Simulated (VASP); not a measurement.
Set up this calculation in VASP 6.6.1, as the native input.

* Task: single point
* Functional: PBE
* Potentials or basis: VASP PAW PBE potentials, release 64 (Si, C)
* Cutoff: 520 eV
* k mesh: 1 × 1 × 5
* Occupations: gaussian, width 0.05 eV
* Spin: collinear spin
* Starting moments: [0.3, 0.3, 0.3, 0.3, 0.3, 0.3, 0.3, 0.3, 0.3, 0.3, 0.3, 0.3, 0.3, 0.3, 0.3, 0.3, 0.3, 0.3] μB
* Dipole correction: no
* Further INCAR settings: ALGO = Normal; EDIFF = 1e-06; NBANDS = 55

The structure of SiC lies in POSCAR:

```
SiC
1.0
   13.5000000000      0.0000000000      0.0000000000
    0.0000000000     12.4000000000      0.0000000000
    0.0000000000      0.0000000000      7.5859238543
Si C
9 9
Direct
    0.5993344111      0.5000000000      0.0000000000
    0.3344426482      0.5000000000      0.6666666667
    0.4668885296      0.5000000000      0.3333333333
    0.4006655889      0.3751233691      1.0000000000
    0.6655573518      0.3751233691      0.3333333333
    0.5331114704      0.6248766309      0.6666666667
    0.4006655889      0.6248766309      1.0000000000
    0.6655573518      0.6248766309      0.3333333333
    0.5331114704      0.3751233691      0.6666666667
    0.6655573518      0.6248766309      0.0833333333
    0.5331114704      0.3751233691      0.4166666667
    0.4006655889      0.6248766309      0.7500000000
    0.6655573518      0.3751233691      0.0833333333
    0.5331114704      0.6248766309      0.4166666667
    0.4006655889      0.3751233691      0.7500000000
    0.4668885296      0.5000000000      0.0833333333
    0.3344426482      0.5000000000      0.4166666667
    0.5993344111      0.5000000000      0.7500000000
```

These files were run (other wordings do the same):

INCAR

```
PREC     = Accurate       # precision mode
ENCUT    = 520            # plane-wave cutoff, eV
EDIFF    = 1E-6           # SCF threshold, eV
ISMEAR   = 0              # smearing method
SIGMA    = 0.05           # smearing width, eV
LREAL    = F              # projectors in reciprocal space
LASPH    = T              # aspherical terms in the spheres
NELM     = 200            # most SCF steps
ALGO     = Normal         # electronic algorithm
ISIF     = 2              # what is computed and relaxed
LWAVE    = F              # write WAVECAR
LCHARG   = F              # write CHGCAR
ISPIN    = 2              # spin polarisation
MAGMOM   = 0.3 0.3 0.3 0.3 0.3 0.3 0.3 0.3 0.3 0.3 0.3 0.3 0.3 0.3 0.3 0.3 0.3 0.3 # initial moments
LORBIT   = 11             # projections on sites
GGA      = PE             # functional
NBANDS   = 55             # bands
GGA_COMPAT= F
```

KPOINTS

```
Automatic mesh
0
Gamma
  1 1 5
```

Potentials or basis: VASP PAW PBE potentials, release 64 (Si, C).

Run with:

```console
$ cat potpaw_PBE.64/Si/POTCAR potpaw_PBE.64/C/POTCAR > POTCAR
$ mpirun -np 1 vasp_std > vasp.out
```

Results of the run:

```yaml
Largest_force: 2.267 eV/Å
Band_gap_on_the_k_mesh: 0.09 eV
Net_moment: 3.95 μB per cell
Site_moments: Si -0.01, +0.04, +0.05, -0.11, -0.00 (each value once); C +0.45, -0.10, +0.22, +0.07, +0.61, +0.28 (each value once) μB
Valence_electrons_inside_the_program's_atomic_spheres: Si 1.64, 1.61, 1.58, 1.59 (each value once); C 2.24, 2.37, 2.50, 2.25 (each value once)
```

Caveat: semilocal functionals underestimate gaps, and a narrow one can read as zero.

Wall time 39 min on 1 thread of Oxide Virtual Turin-like Processor, with other jobs on the host, peak memory 1.5 GiB.
